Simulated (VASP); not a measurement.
Set up this calculation in VASP 6.6.1, as the native input.

```yaml
Task: single point
Functional: LDA
Potentials_or_basis: VASP PAW LDA potentials, release 64 (Ti_sv, Al)
Cutoff: 520 eV
k_mesh: 21 × 21 × 12
Occupations: gaussian, width 0.15 eV
Spin: no spin polarisation
Dipole_correction: no
Further_INCAR_settings: ALGO = Fast; EDIFF = 1e-06; NBANDS = 14
```

The structure of TiAl lies in POSCAR:

```
TiAl
1.0
    2.9202514666      0.0000000000      0.0000000000
   -1.4601257333      2.5290119555      0.0000000000
    0.0000000000      0.0000000000      4.7667335796
Ti Al
1 1
Direct
    0.0000000000      0.0000000000      0.0000000000
    0.3333333333      0.6666666667      0.5000000000
```

These files were run (other wordings do the same):

INCAR

```
ALGO     = Fast           # electronic algorithm
EDIFF    = 1E-6           # SCF threshold, eV
ENCUT    = 520            # plane-wave cutoff, eV
ISIF     = 2              # what is computed and relaxed
ISMEAR   = 0              # smearing method
LASPH    = True           # aspherical terms in the spheres
LCHARG   = True           # write CHGCAR
LELF     = True           # ELF
LREAL    = False          # projectors in reciprocal space
LVHAR    = True         
LWAVE    = False          # write WAVECAR
NBANDS   = 14             # bands
NELM     = 100            # most SCF steps
PREC     = Accurate       # precision mode
SIGMA    = 0.15           # smearing width, eV
```

KPOINTS

```
k-points
0
Gamma
  21 21 12
```

Potentials or basis: VASP PAW LDA potentials, release 64 (Ti_sv, Al).

Command:

```console
$ cat potpaw_LDA.64/Ti_sv/POTCAR potpaw_LDA.64/Al/POTCAR > POTCAR
$ mpirun -np 1 vasp_std > vasp.out
```

Results of the run:

```
Pressure               : -10.6 GPa
Band gap on the k mesh : zero (an odd number of electrons rules out a gap without spin polarisation)
```

Caveat: the cell stands under tension.

Run time: 120 s on 1 thread of Intel(R) Xeon(R) 6975P-C (Granite Rapids), on a shared host, peak memory 0.28 GiB.
